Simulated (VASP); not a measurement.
A run of VASP 6.6.1:

File POSCAR:

```
CeO2
1.0
    0.0407802488      2.7186832541      2.7186832541
    2.7186832541      0.0407802488      2.7186832541
    2.7594635029      2.7594635029      0.0000000000
Ce O
1 2
Direct
    0.0000000000      0.0000000000      0.0000000000
    0.2500000000      0.2500000000      0.2500000000
    0.7500000000      0.7500000000      0.7500000000
```

Contents of INCAR.step1:

```
SYSTEM = CeO2
  PREC = Accurate
  ENCUT = 520
  ISMEAR = 0
  SIGMA = 0.05
  LREAL = .FALSE.
  LASPH = .TRUE.
  NELM = 60
  NBANDS = 19
  GGA = PE
  ALGO = Normal
  EDIFF = 1E-4
  LWAVE = .TRUE.
  LCHARG = .FALSE.
```

The input INCAR.step2:

```
SYSTEM = CeO2
  PREC = Accurate
  ENCUT = 520
  EDIFF = 1E-6
  ISMEAR = 0
  SIGMA = 0.05
  LREAL = .FALSE.
  LASPH = .TRUE.
  NELM = 60
  ALGO = Normal
  ISIF = 2
  LWAVE = .FALSE.
  LCHARG = .FALSE.
  METAGGA = R2SCAN
  LMIXTAU = .TRUE.
  NBANDS = 19
  ISTART = 1
```

File KPOINTS:

```
Automatic mesh
0
G
  8 8 8
  0 0 0
```

Potentials or basis: VASP PAW PBE potentials, release 64 (Ce, O).

Command:

```console
$ cat potpaw_PBE.64/Ce/POTCAR potpaw_PBE.64/O/POTCAR > POTCAR
$ cp INCAR.step1 INCAR
$ mpirun -np 1 vasp_std > vasp.out
$ cp INCAR.step2 INCAR
$ mpirun -np 1 vasp_std > vasp.out
```

Hardware: 1 thread of AMD EPYC 9R45 96-Core Processor (Zen 5), with other jobs on the host.

Question: How long does it take, and how much memory?

Answer: Run time: 3.5 min on 1 thread of AMD EPYC 9R45 96-Core Processor (Zen 5) (shared host), peak memory 0.21 GiB. Counts: k points 95.
